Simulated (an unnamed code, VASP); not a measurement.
Ga in VASP and in the unnamed code

INCAR

```
PREC = Accurate
ENCUT = 520
EDIFF = 1E-7
ISMEAR = -1
SIGMA = 0.05
LREAL = False
LASPH = True
NELM = 100
ALGO = Normal
ISIF = 2
LWAVE = False
LCHARG = True
GGA = PS
LELF = True
LVHAR = True
NBANDS = 34
```

File KPOINTS:

```
Automatic mesh
0
Gamma
  9 9 8
```

The input POSCAR:

```
Ga
1.0
    2.2402129667     -3.7967455357      0.0000000000
    2.2402129667      3.7967455357      0.0000000000
    0.0000000000      0.0000000000      4.4863856638
Ga
4
Direct
    0.1525000000      0.8475000000      0.0785000000
    0.6525000000      0.3475000000      0.4215000000
    0.8475000000      0.1525000000      0.9215000000
    0.3475000000      0.6525000000      0.5785000000
```

Input for the unnamed code:

```yaml
crystal:
  lattice:
    - [2.2402129667, -3.7967455357, 0.0]
    - [2.2402129667, 3.7967455357, 0.0]
    - [0.0, 0.0, 4.4863856638]
  atoms:
    - { symbol: Ga, position: [0.1525, 0.8475, 0.0785] }
    - { symbol: Ga, position: [0.6525, 0.3475, 0.4215] }
    - { symbol: Ga, position: [0.8475, 0.1525, 0.9215] }
    - { symbol: Ga, position: [0.3475, 0.6525, 0.5785] }
kpoints:
  mp_grid: { grid: [9, 9, 8] }
  band_path:
    path:
      - [0.0, 0.0, 0.0]
      - [-0.5, 0.5, 0.0]
      - [-0.337035342, 0.662964658, 0.0]
      - [0.337035342, 0.337035342, 0.0]
      - [0.0, 0.0, 0.0]
      - [0.0, 0.0, 0.5]
      - [0.337035342, 0.337035342, 0.5]
      - [-0.337035342, 0.662964658, 0.5]
      - [-0.5, 0.5, 0.5]
    npoints: 5
scf:
  occupations: { method: fermi_dirac, width: 0.05 }
hamiltonian:
  xc: pbesol
  pseudopotentials: { kind: all_electron, lapw: { basis_error: 0.001 } }
output:
  forces: true
  stress: true
  eigenvalues: true
```

Change from the starting cell: volume scaled by 0.98.

Alike in both runs: task single point; functional PBEsol; k mesh 9 × 9 × 8; occupations fermi-dirac, width 0.05 eV; no spin polarisation.

```csv
,VASP,unnamed code
version,VASP 6.6.1,unnamed code
potentials or method,"VASP PAW PBE potentials, release 64 (Ga_d), cutoff 520 eV","all-electron LAPW, scalar-relativistic"
```

```csv
,VASP,unnamed code,unnamed code less VASP
pressure (GPa),0.0,0.0,-0.02
"traceless stress, the component that is largest in VASP (GPa)",1.67,1.67,+0.001
rms of the force components (eV/Å),0.258,0.261,+0.0025
```

VASP's potentials were made for PBE, not for PBEsol. Atom by atom the forces differ by 0.003 eV/Å (rms over components). The unnamed code ran all-electron here, and VASP with PAW potentials.

How long it took:

- unnamed code: 105 s of wall time on 1 thread of an Intel Xeon Platinum 8375C (Ice Lake), started by `dft run input.yaml --threads 1 --pin off --max-ram 6144MiB --backend cpu --events-out ev --progress --plain --runs-dir out`.

Each run was timed once on a host shared with other jobs, which can slow it. A time includes anything else that the run computed. The unnamed code was a development build.
